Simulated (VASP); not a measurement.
SiO2, 12 atoms in the cell. The typed cell holds 12 atoms: a = 8.717 Å, b = 7.708 Å, c = 5.223 Å, α = 82.67°, β = 61.75°, γ = 36.65°. 

* Program: VASP 6.6.1
* Task: single point
* Functional: LDA
* Potentials or basis: VASP PAW LDA potentials, release 64 (Si, O)
* Cutoff: 520 eV
* k mesh: 6 × 6 × 6
* Occupations: gaussian, width 0.02 eV
* Spin: no spin polarisation
* Dipole correction: no
* Further INCAR settings: ALGO = Normal; EDIFF = 1e-07; NBANDS = 44

Potentials or basis: VASP PAW LDA potentials, release 64 (Si, O).

Command:

```console
$ cat potpaw_LDA.64/Si/POTCAR potpaw_LDA.64/O/POTCAR > POTCAR
$ mpirun -np 1 vasp_std > vasp.out
```

Hardware: 1 thread of Intel(R) Xeon(R) Platinum 8488C (Sapphire Rapids), on a shared host.

**Question.** How long does it take, and how much memory?

**Answer.** It took 17 min on 1 thread of Intel(R) Xeon(R) Platinum 8488C (Sapphire Rapids), on a shared host, peak memory 0.69 GiB. Counts: scf iterations 15, k points 112.
